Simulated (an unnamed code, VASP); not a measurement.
One calculation of C3O, two programs

```
CELL_PARAMETERS angstrom
0.00000 2.40459 2.40459
2.40459 0.00000 2.40459
2.40459 2.40459 0.00000
ATOMIC_POSITIONS crystal
C 0.75000 0.75000 0.75000
C 0.50000 0.50000 0.50000
C 0.25000 0.25000 0.25000
O 0.00000 0.00000 0.00000
```

Change from the starting cell: species swapped into the DyMg3 type (Fm-3m, No. 225).

Alike in both runs: task relaxation of cell and atoms; functional PBE; dispersion D3(BJ); k mesh 16 × 16 × 16; occupations gaussian, width 0.1 eV; no spin polarisation.

|  | VASP | unnamed code |
| --- | --- | --- |
| version | VASP 6.6.1 | unnamed code |
| potentials or method | VASP PAW PBE potentials, release 64 (C, O) | scalar-relativistic, plane waves, PAW |
| plane-wave cutoff (eV) | 600 | 420 |
| valence electrons in the cell | 18 | 18 |

```csv
,VASP,unnamed code,unnamed code less VASP
"gap on the k mesh at the Fermi level, each at its own relaxed structure (eV)",none,none,-
relaxed volume (Å³/atom),7.03,7.03,+0.005
relaxed length of the cell vector where the two differ most in proportion (Å),3.413,3.413,+0.0008
```

A gap of «none» marks a metal or a gap that the smearing closes. The unnamed code's warnings: dispersion switch in reach, relaxed geometry near dispersion switch.

Noted on VASP's run: too few bands were computed for a metal, which touches its energy and stress.

Cost of the runs:

|  | VASP | unnamed code |
| --- | --- | --- |
| wall time | not given | 18 s |
| run on | 1 core | 1 thread |
| processor | AMD EPYC 9R45 (Zen 5) | Arm Neoverse V2 |
| launch command | `mpirun -np 1 vasp_std > vasp.out` | `dft run input.yaml --threads 1 --pin off --max-ram 2560MiB --backend cpu --events-out ev --progress --plain --runs-dir out` |

Each run was timed once on a shared host, so it is rough. The unnamed code's time covers its whole relaxation, of 6 steps. The unnamed code was a development build. These times show the scale of the cost.
